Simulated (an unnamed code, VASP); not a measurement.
# Si3Sn in VASP and in the unnamed code

File POSCAR:

```
Si3Sn
1.0
    2.0439582860      1.1800798668      6.6993568350
   -2.0439582860      1.1800798668      6.6993568350
    0.0000000000     -2.3601597332      6.6993568351
Si Sn
3 1
Direct
    1.0061337069      0.0061337069      0.0061337069
    0.4931881578      0.4931881578      0.4931881578
    0.3753444186      0.3753444186      0.3753444186
    0.8753337167      0.8753337167      0.8753337167
```

The input INCAR.step1:

```
PREC = Accurate
ENCUT = 520
ISMEAR = 0
SIGMA = 0.01
LREAL = F
LASPH = T
NELM = 80
NBANDS = 21
GGA = PE
ALGO = Normal
EDIFF = 1E-4
LWAVE = T
LCHARG = F
```

The input INCAR.step2:

```
PREC = Accurate
ENCUT = 520
EDIFF = 1E-6
ISMEAR = 0
SIGMA = 0.01
LREAL = F
LASPH = T
NELM = 80
ALGO = Normal
ISIF = 2
LWAVE = F
LCHARG = F
METAGGA = R2SCAN
LMIXTAU = T
NBANDS = 21
ISTART = 1
```

KPOINTS

```
Automatic mesh
0
Gamma
  6 6 6
```

Input for the unnamed code:

```yaml
crystal:
  lattice:
    - [2.043958286, 1.1800798668, 6.699356835]
    - [-2.043958286, 1.1800798668, 6.699356835]
    - [0.0, -2.3601597332, 6.6993568351]
  atoms:
    - { symbol: Si, position: [1.0061337069, 0.0061337069, 0.0061337069] }
    - { symbol: Si, position: [0.4931881578, 0.4931881578, 0.4931881578] }
    - { symbol: Si, position: [0.3753444186, 0.3753444186, 0.3753444186] }
    - { symbol: Sn, position: [0.8753337167, 0.8753337167, 0.8753337167] }
kpoints:
  mp_grid: { grid: [6, 6, 6] }
hamiltonian:
  xc: r2scan
scf:
  occupations: { method: fixed }
  n_extra_bands: 5
output:
  forces: true
  stress: true
  eigenvalues: true
```

Alike in both runs: task single point; functional r2SCAN; k mesh 6 × 6 × 6; no spin polarisation.

|  | VASP | unnamed code |
| --- | --- | --- |
| version | VASP 6.6.1 | unnamed code |
| potentials or method | VASP PAW PBE potentials, release 64 (Si, Sn_d) | plane waves, PAW |
| plane-wave cutoff (eV) | 520 | 500 |
| occupations | gaussian, width 0.01 eV | fixed |
| valence electrons in the cell | 26 | 26 |

|  | VASP | unnamed code | unnamed code less VASP |
| --- | --- | --- | --- |
| gap on the k mesh at the Fermi level (eV) | 0.41 | 0.41 | -0.005 |
| pressure (GPa) | -2.3 | -2.2 | +0.14 |
| traceless stress, the component that is largest in VASP (GPa) | -0.05 | -0.05 | -0.001 |
| rms of the force components (eV/Å) | 0.030 | 0.027 | -0.0023 |

VASP's potentials were made for PBE, not for r2SCAN. Atom by atom the forces differ by 0.003 eV/Å (rms over components).

How long it took:

- unnamed code: 3.9 s of wall time on 2 threads of an Intel Xeon 6975P-C (Granite Rapids), started by `dft run input.yaml --threads 2 --pin off --max-ram 2764MiB --backend cpu --events-out ev --progress --plain --runs-dir out`.

Each time is that of a single run on a shared host, so it is rough. A run may also have computed things that aren't shown. The unnamed code was a development build. These times show the scale of the cost.
